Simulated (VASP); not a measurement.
# Si7O16 (a cell with a defect) in VASP: relaxation of the atoms with PBE

Aim: the relaxation of the atoms of Si7O16 (a cell with a defect) with PBE.

Program: VASP 6.6.1. These are calculated values, not measurements. Logs are shortened: lines on timing, memory, paths and dates and some standing lists are left out, and cuts for length are marked.

### Step 1. The cell of the first run

The cell holds a defect, 23 atoms: a = 5.869 Å, b = 5.869 Å, c = 5.315 Å, α = 90.00°, β = 90.00°, γ = 90.00°.

### Step 2. Relaxation of the atoms, PBE

INCAR reads:

```
SYSTEM = Si7O16
PREC     = Accurate       ! precision mode
ENCUT    = 520            ! plane-wave cutoff, eV
EDIFF    = 1E-7           ! SCF threshold, eV
ISMEAR   = 0              ! smearing method
SIGMA    = 0.02           ! smearing width, eV
LREAL    = Auto         
LASPH    = .True.         ! aspherical terms in the spheres
NELM     = 80             ! most SCF steps
ALGO     = Normal         ! electronic algorithm
ISIF     = 2              ! what is computed and relaxed
LWAVE    = .False.        ! write WAVECAR
LCHARG   = .False.        ! write CHGCAR
GGA      = PE             ! functional
IBRION   = 2              ! ionic algorithm
NSW      = 80             ! ionic steps
EDIFFG   = -0.03          ! ionic threshold
```

KPOINTS reads:

```
regular mesh
0
Gamma
  2 2 2
  0 0 0
```

POSCAR reads:

```
Si7O16
1.0
   -4.1501000000     -4.1501000000      0.0000000000
    4.1501000000     -4.1501000000      0.0000000000
    0.0000000000      0.0000000000      5.3150000000
Si O
7 16
Direct
    0.5039740000      0.4890565000      0.0099281000
   -0.0112537000      0.4872043000      0.2521354000
    0.5098506000      0.5024366000      0.4919366000
    0.0007561000      0.4904998000      0.7436368000
    0.4928526000      0.0047800000      0.2413886000
    0.0046804000      0.0022234000      0.5011325000
    0.4949892000     -0.0063916000      0.7504681000
    0.1832145000      0.5123808000      0.0025477000
    0.0010126000      0.1904451000      0.2450361000
    0.8039245000      0.4972803000     -0.0058318000
    0.0035060000      0.8096991000      0.2465103000
    0.1835945000      0.5046747000      0.4986218000
    0.0018083000      0.1944262000      0.7515733000
    0.8102447000      0.4917262000      0.4976515000
   -0.0037100000      0.8062751000      0.7428492000
    0.6855237000     -0.0002504000     -0.0057567000
    0.4927583000      0.6893480000      0.2570337000
    0.3104865000      0.0062889000      0.0094604000
    0.5035418000      0.3135019000      0.2496336000
    0.6930124000     -0.0013088000      0.5052311000
    0.5046045000      0.6940323000      0.7550644000
    0.3086694000     -0.0000112000      0.4939650000
    0.5008057000      0.2935651000      0.7522858000
```

Potentials or basis: VASP PAW PBE potentials, release 64 (Si, O).

Launch:

```sh
$ cat potpaw_PBE.64/Si/POTCAR potpaw_PBE.64/O/POTCAR > POTCAR
$ mpirun -np 1 vasp_std > vasp.out
```

OUTCAR:

```text
SYSTEM = Si7O16
   PREC = Accurate
   ENCUT = 520
   EDIFF = 1E-7
   ISMEAR = 0
   LREAL = Auto
   LASPH = .True.
   NELM = 80
   ISIF = 2
   GGA = PE
   IBRION = 2
   NSW = 80
   EDIFFG = -0.03

 ion  position               nearest neighbor table
   1  0.504  0.489  0.010-  19 1.64  10 1.76  17 1.76  23 1.79  21 1.81   8 1.89   3 2.56   3 2.75
                             5 3.10   2 3.12
   2  0.989  0.487  0.252-  14 1.67  12 1.74   9 1.74  10 1.75   8 1.76  11 1.89   4 2.61   4 2.70
                             3 3.09   1 3.12   6 3.14
   3  0.510  0.502  0.492-  17 1.67  19 1.70  14 1.76  21 1.79  23 1.85  12 1.92   1 2.56   1 2.75
                             2 3.09
   4  0.001  0.490  0.744-  12 1.69  14 1.72  13 1.74   8 1.75  10 1.76  15 1.85   2 2.61   2 2.70
                             6 3.14
   5  0.493  0.005  0.241-  18 1.63  22 1.72  16 1.73  19 1.81  20 1.83  17 1.85   7 2.61   7 2.71
                             1 3.10
   6  0.005  0.002  0.501-  15 1.72  13 1.74   9 1.75  11 1.76  22 1.78  20 1.83   2 3.14   4 3.14
[... 5 lines left out ...]
  10  0.804  0.497  0.994-   2 1.75   1 1.76   4 1.76
  11  0.004  0.810  0.247-   6 1.76   2 1.89
  12  0.184  0.505  0.499-   4 1.69   2 1.74   3 1.92
  13  0.002  0.194  0.752-   4 1.74   6 1.74
  14  0.810  0.492  0.498-   2 1.67   4 1.72   3 1.76
  15  0.996  0.806  0.743-   6 1.72   4 1.85
  16  0.686  1.000  0.994-   7 1.71   5 1.73
  17  0.493  0.689  0.257-   3 1.67   1 1.76   5 1.85
  18  0.310  0.006  0.009-   5 1.63   7 1.75
  19  0.504  0.314  0.250-   1 1.64   3 1.70   5 1.81
  20  0.693  0.999  0.505-   7 1.75   6 1.83   5 1.83
  21  0.505  0.694  0.755-   7 1.76   3 1.79   1 1.81
  22  0.309  1.000  0.494-   5 1.72   7 1.75   6 1.78
  23  0.501  0.294  0.752-   7 1.76   1 1.79   3 1.85

  LATTYP: Found a simple tetragonal cell.
 ALAT       =     5.8691277052
 C/A-ratio  =     0.9055860201

  Lattice vectors:

 A1 = (  -4.1501000000,  -4.1501000000,   0.0000000000)
 A2 = (   4.1501000000,  -4.1501000000,   0.0000000000)
 A3 = (   0.0000000000,   0.0000000000,   5.3150000000)

Analysis of symmetry for initial positions (statically):
=====================================================================
 Subroutine PRICEL returns:
 Original cell was already a primitive cell.

 Routine SETGRP: Setting up the symmetry group for a
 simple tetragonal supercell.

 Subroutine GETGRP returns: Found  1 space group operations
 (whereof  1 operations were pure point group operations)
 out of a pool of 16 trial point group operations.

The static configuration has the point symmetry C_1 .

Analysis of symmetry for dynamics (positions and initial velocities):
=====================================================================
 Subroutine PRICEL returns:
 Original cell was already a primitive cell.

 Routine SETGRP: Setting up the symmetry group for a
 simple tetragonal supercell.

 Subroutine GETGRP returns: Found  1 space group operations
 (whereof  1 operations were pure point group operations)
 out of a pool of 16 trial point group operations.

The dynamic configuration has the point symmetry C_1 .

 Subroutine INISYM returns: Found  1 space group operations
 (whereof  1 operations are pure point group operations),
 and found     1 'primitive' translations

----------------------------------------------------------------------------------------

                                     Primitive cell

  volume of cell :     183.0840

  direct lattice vectors                    reciprocal lattice vectors
    -4.150100000 -4.150100000  0.000000000    -0.120479025 -0.120479025  0.000000000
     4.150100000 -4.150100000  0.000000000     0.120479025 -0.120479025  0.000000000
     0.000000000  0.000000000  5.315000000     0.000000000  0.000000000  0.188146754

  length of vectors
     5.869127705  5.869127705  5.315000000     0.170383071  0.170383071  0.188146754

  position of ions in fractional coordinates (direct lattice)
     0.503974000  0.489056500  0.009928100
     0.988746300  0.487204300  0.252135400
     0.509850600  0.502436600  0.491936600
     0.000756100  0.490499800  0.743636800
     0.492852600  0.004780000  0.241388600
     0.004680400  0.002223400  0.501132500
[... 15 lines left out ...]
     0.308669400  0.999988800  0.493965000
     0.500805700  0.293565100  0.752285800

  ion indices of the primitive-cell ions
   primitive index   ion index
                 1           1
                 2           2
                 3           3
                 4           4
                 5           5
                 6           6
[... 15 lines left out ...]
                22          22
                23          23

----------------------------------------------------------------------------------------

 KPOINTS: regular mesh

Automatic generation of k-mesh.
 Grid dimensions read from file:
 generate k-points for:    2    2    2

 Generating k-lattice:

  Cartesian coordinates                     Fractional coordinates (reciprocal lattice)
    -0.060239512 -0.060239512  0.000000000     0.500000000  0.000000000  0.000000000
     0.060239512 -0.060239512  0.000000000     0.000000000  0.500000000  0.000000000
     0.000000000  0.000000000  0.094073377     0.000000000  0.000000000  0.500000000

  Length of vectors
     0.085191535  0.085191535  0.094073377

  Shift w.r.t. Gamma in fractional coordinates (k-lattice)
     0.000000000  0.000000000  0.000000000

 Subroutine IBZKPT returns following result:
 ===========================================

 Found      8 irreducible k-points:

 Following reciprocal coordinates:
            Coordinates               Weight
  0.000000  0.000000  0.000000      1.000000
  0.500000  0.000000  0.000000      1.000000
  0.000000  0.500000  0.000000      1.000000
  0.500000  0.500000  0.000000      1.000000
  0.000000  0.000000  0.500000      1.000000
  0.500000  0.000000  0.500000      1.000000
  0.000000  0.500000  0.500000      1.000000
  0.500000  0.500000  0.500000      1.000000
   k-points           NKPTS =      8   k-points in BZ     NKDIM =      8   number of bands    NBANDS=     74
   number of dos      NEDOS =    301   number of ions     NIONS =     23
   total plane-waves  NPLWV =  92160
   dimension x,y,z NGX =    48 NGY =   48 NGZ =   40
   dimension x,y,z NGXF=    96 NGYF=   96 NGZF=   80
   ions per type =               7  16
   NGX,Y,Z   is equivalent  to a cutoff of  13.60, 13.60, 12.51 a.u.
   NGXF,Y,Z  is equivalent  to a cutoff of  27.19, 27.19, 25.02 a.u.
 SYSTEM =  Si7O16
   PREC   = accura    normal or accurate (medium, high low for compatibility)
   ISTART =      0    job   : 0-new  1-cont  2-samecut
   ICHARG =      2    charge: 1-file 2-atom 10-const
   ISPIN  =      1    spin polarized calculation?
   LNONCOLLINEAR =      F non collinear calculations
   LSORBIT =      F    spin-orbit coupling
   LASPH  =      T    aspherical Exc in radial PAW
   ENCUT  =  520.0 eV  38.22 Ry    6.18 a.u.  10.91 10.91  9.88*2*pi/ulx,y,z
   NELM   =     80;   NELMIN=  2; NELMDL= -5     # of ELM steps
   EDIFF  = 0.1E-06   stopping-criterion for ELM
   LREAL  =      T    real-space projection
   EDIFFG = -.3E-01   stopping-criterion for IOM
   NSW    =     80    number of steps for IOM
   IBRION =      2    ionic relax: 0-MD 1-quasi-New 2-CG
   NFREE  =      1    steps in history (QN), initial steepest desc. (CG)
   ISIF   =      2    stress and relaxation
   ISYM   =      2    0-nonsym 1-usesym 2-fastsym
   POTIM  = 0.5000    time-step for ionic-motion
   TEBEG  =    0.0;   TEEND  =   0.0 temperature during run
   PSTRESS=    0.0 pullay stress
   NELECT =     124.0000    total number of electrons
   NUPDOWN=      -1.0000    fix difference up-down
   EMIN   =  10.00;   EMAX   =-10.00  energy-range for DOS
   EFERMI =   0.00;   METHOD = LEGACY
   ISMEAR =     0;   SIGMA  =   0.02  broadening in eV -4-tet -1-fermi 0-gaus
   EFERMI_NEDOS =   21; number of points for ismear=-14 and -15
   IALGO  =     38    algorithm
   IMIX   =      4    mixing-type and parameters
     AMIX     =   0.40;   BMIX     =  1.00
     AMIX_MAG =   1.60;   BMIX_MAG =  1.00
  volume/ion in A,a.u.               =       7.96        53.72
  Fermi-wavevector in a.u.,A,eV,Ry     =   1.437690  2.716840 28.122598  2.066953
  Thomas-Fermi vector in A             =   2.556740
   LORBIT       =      0    0 simple, 1 ext, 2 COOP (PROOUT), +10 PAW based schemes
   GGA     = PE    functional components
   LHFCALC =     F    Hartree Fock is set to
   AEXX    =    0.0000 exact exchange contribution
   IVDW    =     0    specifies the selected vdW correction
   LEPSILON=     F    determine dielectric tensor
   LRPA    =     F    only Hartree local field effects (RPA)
 conjugate gradient relaxation of ions
 non-spin polarized calculation
 Gauss-broadening in eV      SIGMA  =   0.02
  energy-cutoff  :      520.00
  volume of cell :      183.08
 maximum number of plane-waves:      4948
 NGX is ok and might be reduce to    48

--------------------------------------- Ionic step        1  -------------------------------------------

 number of electron     124.0000014 magnetization

 Free energy of the ion-electron system (eV)
  ---------------------------------------------------
  ext. energy  EPLUGINS =         0.00000000
  ---------------------------------------------------
  free energy    TOTEN  =      -163.62337921 eV

  energy without entropy =     -163.61685886  energy(sigma->0) =     -163.62011903

------------------------ aborting loop because EDIFF is reached ----------------------------------------

  FORCE on cell =-STRESS in cart. coord.  units (eV):
  Direction    XX          YY          ZZ          XY          YZ          ZX
  --------------------------------------------------------------------------------------
  -------------------------------------------------------------------------------------
  Total       20.1004156     21.0343723     20.7745279      2.7474756     -0.5550945     -2.3469927
  in kB      175.8997539    184.0728563    181.7989447     24.0432983     -4.8576604    -20.5386519
  external PRESSURE =     180.5905183 kB  Pullay stress =       0.0000000 kB
[... 152 lines left out ...]
  FREE ENERGIE OF THE ION-ELECTRON SYSTEM (eV)
  ---------------------------------------------------
  free  energy   TOTEN  =      -164.8086643876 eV

  energy  without entropy=     -164.8039891154  energy(sigma->0) =     -164.80632675

[... ionic steps 4 to 13 ...]

--------------------------------------- Ionic step       14  -------------------------------------------

 number of electron     123.9999938 magnetization

------------------------ aborting loop because EDIFF is reached ----------------------------------------
[... 109 lines left out ...]
--------------------------------------- Ionic step       16  -------------------------------------------

 number of electron     123.9999937 magnetization

 Free energy of the ion-electron system (eV)
  ---------------------------------------------------
  ext. energy  EPLUGINS =         0.00000000
  ---------------------------------------------------
  free energy    TOTEN  =      -165.24955298 eV

  energy without entropy =     -165.24410043  energy(sigma->0) =     -165.24682671

 E-fermi :   6.5618     XC(G=0): -12.0507

 val. band max:        6.5571903622   @ k =   0.0000   0.5000   0.5000
 cond. band min:       6.5650326982   @ k =   0.5000   0.0000   0.5000
 fundamental gap:      0.0078423360
 Fermi energy:         6.5617932283

 k-point     1 :       0.0000    0.0000    0.0000
  band No.  band energies     occupation
      1     -15.5452      2.00000
      2     -13.8884      2.00000
      3     -13.2678      2.00000
      4     -13.0019      2.00000
      5     -12.8471      2.00000
      6     -12.4970      2.00000
[... 655 lines left out ...]
  FREE ENERGIE OF THE ION-ELECTRON SYSTEM (eV)
  ---------------------------------------------------
  free  energy   TOTEN  =      -165.2495529772 eV

  energy  without entropy=     -165.2441004335  energy(sigma->0) =     -165.24682671

 reached required accuracy - stopping structural energy minimisation
```

It took 28 min on 1 thread of AMD EPYC 9R45 (Zen 5), shared host; peak memory 0.29 GiB.

What came out:

| Item | Value |
| --- | --- |
| Free energy | -165.2496 eV |
| Energy gained by relaxing | 70.7 meV/atom |
| Ionic steps | 16 |
| Pressure after relaxing | 16.6 GPa |
| Largest force after relaxing | 0.023 eV/Å |
| Band gap on the k mesh | zero (bands 62 and 63 overlap by 0.27 eV) |

Forces in eV/Å, atoms in the order of the input:
```
Si  -0.006 -0.007  0.002
Si  -0.009 -0.003 -0.010
Si  -0.005 -0.005  0.015
Si   0.003 -0.002  0.009
Si  -0.004  0.007 -0.003
Si   0.006 -0.007  0.008
Si   0.012  0.013 -0.012
O    0.000 -0.002  0.001
O    0.009  0.009  0.008
O   -0.001 -0.009  0.005
O   -0.008 -0.009  0.002
O    0.005  0.013  0.002
O    0.008  0.011  0.001
O   -0.003 -0.004  0.000
O    0.002 -0.013 -0.007
O    0.009  0.008  0.006
O   -0.006  0.006 -0.005
O    0.004 -0.009 -0.009
O   -0.008 -0.005 -0.001
O   -0.017  0.011 -0.011
O   -0.004  0.004  0.001
O    0.010 -0.005  0.007
O    0.002  0.001 -0.009
```

Stress tensor (GPa, compression positive):
```
15.48  0.42  0.01
 0.42 15.38  0.00
 0.01  0.00 18.99
```

Step by step:
```csv
step,energy change (eV),largest force (eV/Å),pressure (GPa)
1,0.0000,3.7830,18.06
2,0.2878,7.0855,18.80
3,-1.1853,1.7062,15.25
4,-1.5194,1.3568,16.10
5,-1.5383,0.9255,15.77
6,-1.6047,0.3696,16.76
7,-1.6098,0.3023,16.51
8,-1.6211,0.1586,16.71
9,-1.6213,0.1396,16.68
10,-1.6239,0.1143,16.71
11,-1.6240,0.0873,16.71
12,-1.6252,0.0642,16.67
13,-1.6253,0.0751,16.65
14,-1.6259,0.0405,16.61
15,-1.6259,0.0405,16.61
16,-1.6262,0.0230,16.62
```

Final structure:
```
CELL_PARAMETERS angstrom
-4.15010 -4.15010 0.00000
4.15010 -4.15010 0.00000
0.00000 0.00000 5.31500
ATOMIC_POSITIONS crystal
Si 0.49885 0.49894 0.99939
Si 0.99884 0.49878 0.24675
Si 0.49897 0.49889 0.49935
Si 0.99896 0.49857 0.75195
Si 0.49925 0.99901 0.25022
Si 0.99925 0.99862 0.49932
Si 0.49931 0.99893 0.74895
O 0.19560 0.49911 0.99937
O 0.99980 0.20467 0.26419
O 0.80222 0.49820 0.99932
O 0.99840 0.79274 0.26427
O 0.19769 0.49915 0.49930
O 0.99989 0.20459 0.73442
O 0.80027 0.49820 0.49937
O 0.99860 0.79256 0.73437
O 0.68584 0.99896 0.99955
O 0.49935 0.69310 0.25102
O 0.31275 0.99853 0.99958
O 0.49856 0.30473 0.25095
O 0.69376 0.99954 0.49960
O 0.49932 0.69307 0.74784
O 0.30466 0.99829 0.49946
O 0.49871 0.30470 0.74796
```

Levels at points of the mesh, in eV from the Fermi level:
```tsv
k point	band 60	band 61	band 62	band 63	band 64	band 65
(0.00, 0.00, 0.00)	-0.06	-0.04	0.03	0.21	0.71	6.79
(0.50, 0.00, 0.00)	-0.26	-0.06	-0.05	-0.04	0.10	7.73
(0.00, 0.50, 0.00)	-0.54	-0.42	-0.16	0.31	0.32	7.48
(0.50, 0.50, 0.00)	-0.29	-0.19	0.01	0.10	0.33	8.41
(0.00, 0.00, 0.50)	-0.26	-0.09	-0.08	-0.01	0.08	8.47
(0.50, 0.00, 0.50)	-0.10	0.00	0.12	0.16	0.29	8.89
(0.00, 0.50, 0.50)	-0.13	-0.12	-0.11	0.00	0.05	8.56
(0.50, 0.50, 0.50)	-0.45	-0.44	-0.36	-0.15	0.13	9.72
```

Caveat: the k points lie up to 0.59 Å⁻¹ apart.
